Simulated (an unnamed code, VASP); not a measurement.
## One calculation of Pt, two programs

```xyz
1
Lattice="0.0000 1.9834 1.9834 1.9834 0.0000 1.9834 1.9834 1.9834 0.0000" Properties=species:S:1:pos:R:3 pbc="T T T"
Pt    0.0000    0.0000    0.0000
```

Alike in both runs: functional PBE; k mesh 8 × 8 × 8; occupations gaussian, width 0.1 eV; no spin polarisation.

The unnamed code relaxed the structure, and its values are those at the end. VASP's run is a single point on that final structure, the one shown.

```csv
,VASP,unnamed code
version,VASP 6.6.1,unnamed code
potentials or method,"VASP PAW PBE potentials, release 64 (Pt)","scalar-relativistic, plane waves, PAW"
plane-wave cutoff (eV),500,420
valence electrons in the cell,10,18
```

|  | VASP | unnamed code | unnamed code less VASP |
| --- | --- | --- | --- |
| gap on the k mesh at the Fermi level (eV) | none | none | - |
| pressure (GPa) | -0.5 | 0.0 | +0.52 |

A gap of «none» marks a metal or a gap that the smearing closes. VASP's potentials hold 10 valence electrons a cell and the unnamed code's 18, so a difference there can come from the potentials and not from the codes.

Spin-orbit coupling is off throughout.

Run times:

|  | unnamed code | VASP |
| --- | --- | --- |
| wall time | 2.3 s | not given |
| run on | 1 thread | 1 core |
| processor | Intel Xeon Platinum 8488C (Sapphire Rapids) | Intel Xeon 8259CL |
| launch command | `dft run input.yaml --threads 1 --pin off --max-ram 2560MiB --backend cpu --events-out ev --progress --plain --runs-dir out` | `mpirun -np 1 vasp_std > vasp.out` |

Each run was timed once on a shared host, so it is rough. The unnamed code's time covers its whole relaxation, of 5 steps. The unnamed code was a development build. These times show the scale of the cost.
